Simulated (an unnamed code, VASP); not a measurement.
# Si2W: VASP beside the unnamed code

```
Si W
1.0
     2.95864    0.00000    0.00000
    -1.47932    2.56226    0.00000
     0.00000    0.00000    5.84642
Si W
2 1
Direct
  0.66667 0.33333 0.66921
  0.33333 0.66667 0.33079
  0.00000 0.00000 0.00000
```

Alike in both runs: functional PBE; k mesh 6 × 6 × 4; occupations gaussian, width 0.1 eV; no spin polarisation.

The unnamed code relaxed the structure, and its values are those at the end. VASP's run is a single point on that final structure, the one shown.

|  | VASP | unnamed code |
| --- | --- | --- |
| version | VASP 6.6.1 | unnamed code |
| potentials or method | VASP PAW PBE potentials, release 64 (Si, W_sv) | scalar-relativistic, plane waves, PAW |
| plane-wave cutoff (eV) | 520 | 420 |
| valence electrons in the cell | 22 | 22 |

The unnamed code gave:

* gap on the k mesh at the Fermi level (eV): none
* pressure (GPa): -0.1
* rms of the force components (eV/Å): 0.003

Q: Estimate VASP's values.

A: gap on the k mesh at the Fermi level (eV): none; pressure (GPa): 0.0; rms of the force components (eV/Å): 0.013.

A gap of «none» marks a metal or a gap that the smearing closes.

The k mesh is coarse, so the values compare programs but aren't converged. Spin-orbit coupling is off throughout.

Run times:

|  | VASP | unnamed code |
| --- | --- | --- |
| wall time | not given | 24 s |
| run on | 1 core | 1 thread |
| processor | Intel Xeon 6975P-C (Granite Rapids) | Intel Xeon at 2.5 GHz (Skylake/Cascade Lake) |
| launch command | `mpirun -np 1 vasp_std > vasp.out` | `dft run input.yaml --threads 1 --pin off --max-ram 2560MiB --backend cpu --events-out ev --progress --plain --runs-dir out` |

Each time is that of a single run on a shared host, so it is rough. The unnamed code's time covers its whole relaxation, of 7 steps. The unnamed code was a development build. These times show the scale of the cost.
